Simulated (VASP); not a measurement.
Input of a VASP 6.6.1 run:

File INCAR:

```
ALGO = Normal ; EDIFF = 1E-6
ENCUT = 520 ; GGA = PS
ISIF = 2 ; ISMEAR = -1
LASPH = True ; LCHARG = False
LREAL = Auto ; LWAVE = False
NBANDS = 56 ; NELM = 100
PREC = Accurate ; SIGMA = 0.05
```

Contents of KPOINTS:

```
k-points
0
Gamma
  4 4 1
```

Contents of POSCAR:

```
Be5Se2S3
1.0
    2.5644110000      2.5644110000      0.0000000000
   -2.5644110000      2.5644110000      0.0000000000
    0.0000000000      0.0000000000     24.1172790000
Be S Se
10 6 4
Direct
    0.0117140000      0.0014350000      0.0022210000
    0.9956440000      0.9687740000      0.1889690000
    0.9417320000      0.9976490000      0.3791140000
    0.9739260000      0.0107410000      0.5783580000
    0.9982710000      0.0013130000      0.7831660000
    0.5083380000      0.5198420000      0.0967870000
    0.4881290000      0.4695720000      0.2910500000
    0.5128720000      0.4905970000      0.4828380000
    0.5050920000      0.4958710000      0.6837680000
    0.4812320000      0.5174120000      0.8975860000
    0.4968140000      0.9881160000      0.0438970000
    0.4665170000      0.9960250000      0.2397250000
    0.5092550000      0.0140810000      0.4325690000
    0.9697880000      0.5128100000      0.1465360000
    0.9805680000      0.4995340000      0.3374360000
    0.9725710000      0.4515330000      0.5314400000
    0.4959040000      0.0300130000      0.6259950000
    0.5163880000      0.9861890000      0.8395840000
    0.0104850000      0.4919140000      0.7314120000
    0.9814870000      0.4736300000      0.9422870000
```

Potentials or basis: VASP PAW PBE potentials, release 64 (Be, S, Se).

Run with:

```sh
$ cat potpaw_PBE.64/Be/POTCAR potpaw_PBE.64/S/POTCAR potpaw_PBE.64/Se/POTCAR > POTCAR
$ mpirun -np 1 vasp_std > vasp.out
```

**Question.** What does it give for the pressure?

**Answer.** -1.6 GPa.

**Question.** Predict the band gap on the k mesh.

**Answer.** 1.55 eV.

Stress tensor (GPa, compression positive):
```
-2.78  0.75  0.04
 0.75 -2.69 -0.14
 0.04 -0.14  0.59
```

Caveat: the k points lie up to 0.43 Å⁻¹ apart; the PAW data sets were made with another functional, which shifts forces and pressure a little.

Timing: the PBEsol single point behind this (20 atoms in its input) took 11 min on one MPI rank of Intel Xeon 8259CL. The host was shared with other jobs.
